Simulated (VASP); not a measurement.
Write the native input for VASP 6.6.1 that does the following.

- Task: single point
- Functional: PBE
- Potentials or basis: VASP PAW PBE potentials, release 64 (Na_pv, Co, Si)
- Cutoff: 520 eV
- k mesh: 8 × 8 × 8
- Occupations: gaussian, width 0.1 eV
- Spin: collinear spin, ferromagnetic start
- Starting moments: [0.0, 0.0, 0.0, 0.0, 2.31, 0.0] μB
- Dipole correction: no
- Further INCAR settings: ALGO = Normal; EDIFF = 1e-06; NBANDS = 34

The structure of Na4CoSi lies in POSCAR:

```
Na4CoSi
1.0
    0.0000000000      4.0568728537      4.0568728537
    4.0568728537      0.0000000000      4.0568728537
    4.0568728537      4.0568728537      0.0000000000
Na Co Si
4 1 1
Direct
    0.1256137895      0.6247954035      0.6247954035
    0.6247954035      0.6247954035      0.6247954035
    0.6247954035      0.1256137895      0.6247954035
    0.6247954035      0.6247954035      0.1256137895
    0.0000000000      0.0000000000      0.0000000000
    0.2500000000      0.2500000000      0.2500000000
```

The input as run:

INCAR

```
SYSTEM = Na4CoSi
  PREC = Accurate
  ENCUT = 520
  EDIFF = 1E-6
  ISMEAR = 0
  SIGMA = 0.1
  LREAL = .False.
  LASPH = .True.
  NELM = 150
  ALGO = Normal
  ISIF = 2
  LWAVE = .False.
  LCHARG = .False.
  ISPIN = 2
  MAGMOM = 0 0 0 0 2.31 0
  LORBIT = 11
  LMAXMIX = 4
  GGA = PE
  NBANDS = 34
```

KPOINTS

```
Automatic mesh
0
Gamma
  8 8 8
  0 0 0
```

Potentials or basis: VASP PAW PBE potentials, release 64 (Na_pv, Co, Si).

Command:

```bash
$ cat potpaw_PBE.64/Na_pv/POTCAR potpaw_PBE.64/Co/POTCAR potpaw_PBE.64/Si/POTCAR > POTCAR
$ mpirun -np 1 vasp_std > vasp.out
```

It gave:

The pressure is 0.0 GPa, the net moment is 1.92 μB per cell and the site moments are Na -0.00; Co +1.89; Si +0.02 μB. The valence electrons inside the program's atomic spheres are Na 6.11; Co 7.70; Si 1.51.

Run time: 4.9 min on 1 thread of AMD EPYC 9R45 96-Core Processor (Zen 5) (shared host), peak memory 0.49 GiB.
